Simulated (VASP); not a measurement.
Here is a VASP 6.6.1 calculation.

Contents of INCAR:

```
SYSTEM = Sb
ALGO     = Normal         ! electronic algorithm
DIPOL    = 0.5 0.5 0.500
EDIFF    = 1E-6           ! SCF threshold, eV
ENCUT    = 400            ! plane-wave cutoff, eV
GGA      = PE             ! functional
GGA_COMPAT= .FALSE.      
IDIPOL   = 3            
ISIF     = 2              ! what is computed and relaxed
ISMEAR   = 0              ! smearing method
LASPH    = .TRUE.         ! aspherical terms in the spheres
LCHARG   = .FALSE.        ! write CHGCAR
LDIPOL   = .TRUE.       
LREAL    = .FALSE.        ! projectors in reciprocal space
LWAVE    = .FALSE.        ! write WAVECAR
NBANDS   = 12             ! bands
NELM     = 120            ! most SCF steps
NELMDL   = -8           
PREC     = Accurate       ! precision mode
SIGMA    = 0.02           ! smearing width, eV
```

KPOINTS

```
k-points
0
G
  9 9 1
  0 0 0
```

POSCAR

```
Sb
1.0
    4.1233666810      0.0000000000      0.0000000000
   -2.0616833400      3.5709402950      0.0000000000
    0.0000000000      0.0000000000     23.2664001010
Sb
2
Direct
    0.3333333333      0.6666666667      0.5350978244
    0.0000000000      0.0000000000      0.4649021756
```

Potentials or basis: VASP PAW PBE potentials, release 64 (Sb).

Command:

```bash
$ cat potpaw_PBE.64/Sb/POTCAR > POTCAR
$ mpirun -np 1 vasp_std > vasp.out
```

Problem. What does it give for the band gap on the k mesh?

Solution. 1.32 eV (least direct gap 1.56 eV).

Problem. What does it give for the largest force?

Solution. 0.085 eV/Å.

Forces in eV/Å, atoms in the order of the input:
```
Sb   0.000  0.000  0.085
Sb   0.000  0.000 -0.085
```

Caveat: spin-orbit coupling is left out, which moves the levels of the heavy elements.

Time and hardware: the PBE single point behind this (2 atoms in its input) took 50 s of wall time on one MPI rank of Intel Xeon 8481C. The host was shared with other jobs.
